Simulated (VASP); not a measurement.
# Ru (P6_3/mmc) in VASP: single point with PBE

Aim: the single point of Ru with PBE.

Program: VASP 6.6.1. These are calculated values, not measurements. Logs are shortened: lines on timing, memory, paths and dates and some standing lists are left out, and cuts for length are marked.

## Step 1: The cell of the first run

Symmetry: P6_3/mmc, No. 194, hexagonal system. Conventional cell: a = 2.720 Å, b = 2.720 Å, c = 4.297 Å, α = 90.00°, β = 90.00°, γ = 120.00°. Within 3.5 Å of Ru (site symmetry -6m2) lie 12 Ru at 2.66 to 2.72 Å.

## Step 2: Single point, PBE

INCAR reads:

```
ALGO = Normal ; EDIFF = 1E-6
ENCUT = 500 ; GGA = PE
GGA_COMPAT = False ; ISIF = 2
ISMEAR = 0 ; LASPH = True
LCHARG = False ; LREAL = False
LWAVE = False ; NBANDS = 21
NELM = 120 ; PREC = Accurate
SIGMA = 0.1
```

KPOINTS reads:

```
k-points
0
Gamma
  18 18 10
```

POSCAR reads:

```
Ru
1.0
    2.7198286988      0.0000000000      0.0000000000
   -1.3599143494      2.3554407471      0.0000000000
    0.0000000000      0.0000000000      4.2967648166
Ru
2
Direct
    0.3333333333      0.6666666667      0.2500000000
    0.6666666667      0.3333333333      0.7500000000
```

Potentials or basis: VASP PAW PBE potentials, release 64 (Ru_pv).

Launch:

```sh
cat potpaw_PBE.64/Ru_pv/POTCAR > POTCAR
mpirun -np 1 vasp_std > vasp.out
```

OUTCAR:

```text
EDIFF = 1E-6
   ENCUT = 500
   GGA = PE
   ISIF = 2
   ISMEAR = 0
   LASPH = True
   LREAL = False
   NELM = 120
   PREC = Accurate

 ion  position               nearest neighbor table
   1  0.333  0.667  0.250-   2 2.66   2 2.66   2 2.66   2 2.66   2 2.66   2 2.66
   2  0.667  0.333  0.750-   1 2.66   1 2.66   1 2.66   1 2.66   1 2.66   1 2.66

  LATTYP: Found a hexagonal cell.
 ALAT       =     2.7198286988
 C/A-ratio  =     1.5797924401

  Lattice vectors:

 A1 = (   2.7198286988,   0.0000000000,   0.0000000000)
 A2 = (  -1.3599143494,   2.3554407471,   0.0000000000)
 A3 = (   0.0000000000,   0.0000000000,   4.2967648166)

Analysis of symmetry for initial positions (statically):
=====================================================================
 Subroutine PRICEL returns:
 Original cell was already a primitive cell.

 Routine SETGRP: Setting up the symmetry group for a
 hexagonal supercell.

 Subroutine GETGRP returns: Found 24 space group operations
 (whereof 12 operations were pure point group operations)
 out of a pool of 24 trial point group operations.

The static configuration has the point symmetry D_3d.
 The point group associated with its full space group is D_6h.

Analysis of symmetry for dynamics (positions and initial velocities):
=====================================================================
 Subroutine PRICEL returns:
 Original cell was already a primitive cell.

 Routine SETGRP: Setting up the symmetry group for a
 hexagonal supercell.

 Subroutine GETGRP returns: Found 24 space group operations
 (whereof 12 operations were pure point group operations)
 out of a pool of 24 trial point group operations.

The dynamic configuration has the point symmetry D_3d.
 The point group associated with its full space group is D_6h.

 Subroutine INISYM returns: Found 24 space group operations
 (whereof 12 operations are pure point group operations),
 and found     1 'primitive' translations

----------------------------------------------------------------------------------------

                                     Primitive cell

  volume of cell :      27.5268

  direct lattice vectors                    reciprocal lattice vectors
     2.719828699  0.000000000  0.000000000     0.367670214  0.212274497  0.000000000
    -1.359914349  2.355440747  0.000000000     0.000000000  0.424548994  0.000000000
     0.000000000  0.000000000  4.296764817     0.000000000  0.000000000  0.232733241

  length of vectors
     2.719828699  2.719828699  4.296764817     0.424548994  0.424548994  0.232733241

  position of ions in fractional coordinates (direct lattice)
     0.333333333  0.666666667  0.250000000
     0.666666667  0.333333333  0.750000000

  ion indices of the primitive-cell ions
   primitive index   ion index
                 1           1
                 2           2

----------------------------------------------------------------------------------------

 KPOINTS: k-points

Automatic generation of k-mesh.
 Grid dimensions read from file:
 generate k-points for:   18   18   10

 Generating k-lattice:

  Cartesian coordinates                     Fractional coordinates (reciprocal lattice)
     0.020426123  0.011793028  0.000000000     0.055555556  0.000000000  0.000000000
     0.000000000  0.023586055  0.000000000     0.000000000  0.055555556  0.000000000
     0.000000000  0.000000000  0.023273324     0.000000000  0.000000000  0.100000000

  Length of vectors
     0.023586055  0.023586055  0.023273324

  Shift w.r.t. Gamma in fractional coordinates (k-lattice)
     0.000000000  0.000000000  0.000000000

 Subroutine IBZKPT returns following result:
 ===========================================

 Found    222 irreducible k-points:

 Following reciprocal coordinates:
            Coordinates               Weight
  0.000000  0.000000  0.000000      1.000000
  0.055556 -0.000000  0.000000      6.000000
  0.111111 -0.000000  0.000000      6.000000
  0.166667  0.000000  0.000000      6.000000
  0.222222  0.000000  0.000000      6.000000
  0.277778 -0.000000  0.000000      6.000000
[... 16 lines left out ...]
  0.333333  0.111111  0.000000     12.000000
  0.388889  0.111111  0.000000     12.000000
 [... further k-points ...]
   k-points           NKPTS =    222   k-points in BZ     NKDIM =    222   number of bands    NBANDS=     21
   number of dos      NEDOS =    301   number of ions     NIONS =      2
   total plane-waves  NPLWV =  12800
   dimension x,y,z NGX =    20 NGY =   20 NGZ =   32
   dimension x,y,z NGXF=    40 NGYF=   40 NGZF=   64
   ions per type =               2
   NGX,Y,Z   is equivalent  to a cutoff of  12.22, 12.22, 12.38 a.u.
   NGXF,Y,Z  is equivalent  to a cutoff of  24.45, 24.45, 24.76 a.u.
 SYSTEM =  unknown system
   PREC   = accura    normal or accurate (medium, high low for compatibility)
   ISTART =      0    job   : 0-new  1-cont  2-samecut
   ICHARG =      2    charge: 1-file 2-atom 10-const
   ISPIN  =      1    spin polarized calculation?
   LNONCOLLINEAR =      F non collinear calculations
   LSORBIT =      F    spin-orbit coupling
   LASPH  =      T    aspherical Exc in radial PAW
   ENCUT  =  500.0 eV  36.75 Ry    6.06 a.u.   4.96  4.96  7.83*2*pi/ulx,y,z
   NELM   =    120;   NELMIN=  2; NELMDL= -5     # of ELM steps
   EDIFF  = 0.1E-05   stopping-criterion for ELM
   LREAL  =      F    real-space projection
   EDIFFG = 0.1E-04   stopping-criterion for IOM
   NSW    =      0    number of steps for IOM
   IBRION =     -1    ionic relax: 0-MD 1-quasi-New 2-CG
   NFREE  =      0    steps in history (QN), initial steepest desc. (CG)
   ISIF   =      2    stress and relaxation
   ISYM   =      2    0-nonsym 1-usesym 2-fastsym
   POTIM  = 0.5000    time-step for ionic-motion
   TEBEG  =    0.0;   TEEND  =   0.0 temperature during run
   PSTRESS=    0.0 pullay stress
   NELECT =      28.0000    total number of electrons
   NUPDOWN=      -1.0000    fix difference up-down
   EMIN   =  10.00;   EMAX   =-10.00  energy-range for DOS
   EFERMI =   0.00;   METHOD = LEGACY
   ISMEAR =     0;   SIGMA  =   0.10  broadening in eV -4-tet -1-fermi 0-gaus
   EFERMI_NEDOS =   21; number of points for ismear=-14 and -15
   IALGO  =     38    algorithm
   IMIX   =      4    mixing-type and parameters
     AMIX     =   0.40;   BMIX     =  1.00
     AMIX_MAG =   1.60;   BMIX_MAG =  1.00
  volume/ion in A,a.u.               =      13.76        92.88
  Fermi-wavevector in a.u.,A,eV,Ry     =   1.646427  3.111295 36.881597  2.710721
  Thomas-Fermi vector in A             =   2.736057
   LORBIT       =      0    0 simple, 1 ext, 2 COOP (PROOUT), +10 PAW based schemes
   GGA     = PE    functional components
   LHFCALC =     F    Hartree Fock is set to
   AEXX    =    0.0000 exact exchange contribution
   IVDW    =     0    specifies the selected vdW correction
   LEPSILON=     F    determine dielectric tensor
   LRPA    =     F    only Hartree local field effects (RPA)
 non-spin polarized calculation
 Gauss-broadening in eV      SIGMA  =   0.10
  energy-cutoff  :      500.00
  volume of cell :       27.53
 maximum number of plane-waves:       732
 NGX is ok and might be reduce to    20

 number of electron      28.0000013 magnetization

 Free energy of the ion-electron system (eV)
  ---------------------------------------------------
  ext. energy  EPLUGINS =         0.00000000
  ---------------------------------------------------
  free energy    TOTEN  =       -18.47176007 eV

  energy without entropy =      -18.46244808  energy(sigma->0) =      -18.46710407

 E-fermi :  12.5868     XC(G=0): -14.0348

 val. band max:       12.5842849174   @ k =   0.1667   0.1111   0.3000
 cond. band min:      12.5892121144   @ k =   0.4444   0.1111   0.5000
 fundamental gap:      0.0049271970
 Fermi energy:        12.5867522669

 k-point     1 :       0.0000    0.0000    0.0000
  band No.  band energies     occupation
      1     -31.0054      2.00000
      2     -30.1122      2.00000
      3     -30.1122      2.00000
      4     -29.9477      2.00000
      5     -29.9477      2.00000
      6     -29.9083      2.00000
[... 13 lines left out ...]
     20      23.0339      0.00000
     21      23.0473      0.00000

 k-point     2 :       0.0556   -0.0000    0.0000
  band No.  band energies     occupation
      1     -30.9953      2.00000
      2     -30.1336      2.00000
      3     -30.1195      2.00000
      4     -29.9701      2.00000
      5     -29.9506      2.00000
      6     -29.9130      2.00000
[... 13 lines left out ...]
     20      23.0339      0.00000
     21      23.0465      0.00000

 k-point     3 :       0.1111   -0.0000    0.0000
  band No.  band energies     occupation
      1     -30.9656      2.00000
      2     -30.1951      2.00000
      3     -30.1401      2.00000
      4     -30.0339      2.00000
      5     -29.9593      2.00000
      6     -29.9272      2.00000
[... 13 lines left out ...]
     20      23.0338      0.00000
     21      23.0444      0.00000

 k-point     4 :       0.1667    0.0000    0.0000
  band No.  band energies     occupation
      1     -30.9181      2.00000
      2     -30.2894      2.00000
      3     -30.1709      2.00000
      4     -30.1300      2.00000
      5     -29.9732      2.00000
      6     -29.9509      2.00000
[... 13 lines left out ...]
     20      23.0337      0.00000
     21      23.0420      0.00000

 k-point     5 :       0.2222    0.0000    0.0000
  band No.  band energies     occupation
      1     -30.8558      2.00000
      2     -30.4051      2.00000
      3     -30.2451      2.00000
      4     -30.2075      2.00000
      5     -29.9912      2.00000
      6     -29.9839      2.00000
[... 13 lines left out ...]
     20      23.0337      0.00000
     21      23.0398      0.00000
[... 382 lines left out ...]
     20      23.0336      0.00000
     21      23.0384      0.00000

 k-point    22 :       0.2778    0.1111    0.0000
  band No.  band energies     occupation
      1     -30.6819      2.00000
      2     -30.6311      2.00000
      3     -30.5028      2.00000
      4     -30.2931      2.00000
      5     -30.0891      2.00000
      6     -30.0787      2.00000
[... 13 lines left out ...]
     20      23.0327      0.00000
     21      23.0348      0.00000

 k-point    23 :       0.3333    0.1111    0.0000
  band No.  band energies     occupation
      1     -30.7193      2.00000
      2     -30.6070      2.00000
      3     -30.5623      2.00000
      4     -30.3381      2.00000
      5     -30.1414      2.00000
      6     -30.0988      2.00000
[... 13 lines left out ...]
     20      23.0335      0.00000
     21      23.2934      0.00000

 k-point    24 :       0.3889    0.1111    0.0000
  band No.  band energies     occupation
      1     -30.7766      2.00000
      2     -30.6011      2.00000
      3     -30.5462      2.00000
      4     -30.3670      2.00000
      5     -30.1873      2.00000
      6     -30.1118      2.00000
[... 13 lines left out ...]
     20      23.0330      0.00000
     21      23.6423      0.00000

 [... further k-points ...]

------------------------ aborting loop because EDIFF is reached ----------------------------------------

  FORCE on cell =-STRESS in cart. coord.  units (eV):
  Direction    XX          YY          ZZ          XY          YZ          ZX
  --------------------------------------------------------------------------------------
  -------------------------------------------------------------------------------------
  Total       -0.0063506     -0.0063506     -0.0078190      0.0000000      0.0000000      0.0000000
  in kB       -0.3696326     -0.3696326     -0.4550995      0.0000000      0.0000000      0.0000000
  external PRESSURE =      -0.3981216 kB  Pullay stress =       0.0000000 kB

 VOLUME and BASIS-vectors are now :
 -----------------------------------------------------------------------------
  energy-cutoff  :      500.00
  volume of cell :       27.53
      direct lattice vectors                 reciprocal lattice vectors
     2.719828699  0.000000000  0.000000000     0.367670214  0.212274497  0.000000000
    -1.359914349  2.355440747  0.000000000     0.000000000  0.424548994  0.000000000
     0.000000000  0.000000000  4.296764817     0.000000000  0.000000000  0.232733241

 POSITION                                       TOTAL-FORCE (eV/Angst)
 -----------------------------------------------------------------------------------
     -0.00000      1.57029      1.07419        -0.000000      0.000000      0.000000
      1.35991      0.78515      3.22257         0.000000     -0.000000      0.000000
 -----------------------------------------------------------------------------------
    total drift:                               -0.000000      0.000000     -0.000000

  FREE ENERGIE OF THE ION-ELECTRON SYSTEM (eV)
  ---------------------------------------------------
  free  energy   TOTEN  =       -18.4717600654 eV

  energy  without entropy=      -18.4624480769  energy(sigma->0) =      -18.46710407
```

Run time: 2.4 min. Hardware: 1 thread of Intel Xeon 8481C, shared host; peak memory 0.21 GiB.

What came out:

| Item | Value |
| --- | --- |
| Free energy | -18.4718 eV |
| Pressure | 0.0 GPa |
| Band gap on the k mesh | zero (bands 14 and 15 overlap by 3.07 eV) |

Levels at points of the mesh, in eV from the Fermi level:
```
           k point  band 10  band 11  band 12  band 13  band 14  band 15  band 16  band 17  band 18  band 19
(0.00, 0.00, 0.00)    -2.53    -2.35    -1.86    -1.86    -1.37    -1.37     1.16     1.16     1.30    10.17
(0.50, 0.00, 0.00)    -2.96    -2.02    -1.77    -1.48     1.39     1.80     1.88     3.99     6.03    10.44
(0.00, 0.00, 0.50)    -2.70    -2.70    -2.70    -2.65    -2.65     0.54     0.54     0.54     0.54    10.45
(0.50, 0.00, 0.50)    -4.42    -1.03    -1.03     0.45     0.45     1.64     1.64     3.35     3.35    10.37
```
